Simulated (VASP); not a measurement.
Ti2O: single point with PBE

Crystal: Ti2O.

```xyz
6
Lattice="3.4121 0.0000 0.0000 -1.7060 2.9550 0.0000 0.0000 0.0000 7.4012" Properties=species:S:1:pos:R:3 pbc="T T T"
Ti    0.0000    0.0000    3.7006
Ti    0.0000    1.9700    3.7006
Ti    0.0000    0.0000    6.0598
Ti    0.0000    0.0000    1.3414
O     0.0000    1.9700    0.0000
O     1.7060    0.9850    0.0000
```

```
Program             : VASP 6.6.1
Task                : single point
Functional          : PBE
Potentials or basis : VASP PAW PBE potentials, release 64 (Ti_sv, O)
Cutoff              : 520 eV
k mesh              : 6 × 6 × 4
Occupations         : gaussian, width 0.1 eV
Spin                : collinear spin, ferromagnetic start
Starting moments    : [1.0, 1.0, 1.0, 1.0, 0.0, 0.0] μB
```

| Quantity | Value |
| --- | --- |
| Pressure | 20.6 GPa |
| Largest force | 4.139 eV/Å |
| Band gap on the k mesh | zero (filled and empty bands overlap) |
| Net moment | 0.00 μB per cell |
| Valence electrons inside the program's atomic spheres | Ti 11.42, 11.13, 10.13; O 4.89, 4.90 |

Forces on the atoms (eV/Å):
```
Ti   0.000  0.000  0.000
Ti   0.000  0.000  0.000
Ti   0.000  0.000  4.139
Ti   0.000  0.000 -4.139
O    0.000  0.000  0.000
O    0.000  0.000  0.000
```

Stress tensor (GPa, compression positive):
```
31.06  0.00  0.00
 0.00 31.06  0.00
 0.00  0.00 -0.23
```

Levels at points of the mesh, in eV from the Fermi level:
Spin up:
```
           k point  band 28  band 29  band 30  band 31  band 32  band 33
(0.00, 0.00, 0.00)    -0.99    -0.99    -0.38     0.43     0.43     0.96
(0.50, 0.00, 0.00)    -1.02    -0.82    -0.34     0.06     0.55     1.36
(0.00, 0.00, 0.50)    -0.63    -0.63    -0.44     0.28     0.28     1.13
(0.50, 0.00, 0.50)    -1.01    -0.39    -0.35    -0.28     0.10     1.27
```
Spin down:
```csv
k point,band 26,band 27,band 28,band 29,band 30,band 31,band 32,band 33,band 34,band 35
"(0.00, 0.00, 0.00)",-1.78,-1.02,-0.99,-0.99,-0.38,0.43,0.43,0.96,0.96,1.69
"(0.50, 0.00, 0.00)",-1.62,-1.15,-1.01,-0.82,-0.34,0.06,0.55,1.36,1.74,1.84
"(0.00, 0.00, 0.50)",-1.97,-1.47,-0.63,-0.63,-0.45,0.28,0.28,1.13,1.13,1.26
"(0.50, 0.00, 0.50)",-1.13,-1.08,-1.00,-0.39,-0.35,-0.28,0.10,1.26,1.41,1.74
```

It took 3.1 min on 1 thread of Intel(R) Xeon(R) Platinum 8375C CPU @ 2.90GHz (Ice Lake), on a shared host, peak memory 0.28 GiB.

Caveat: forces of over 1 eV/Å act on the atoms, so gaps and moduli don't describe the material at rest.
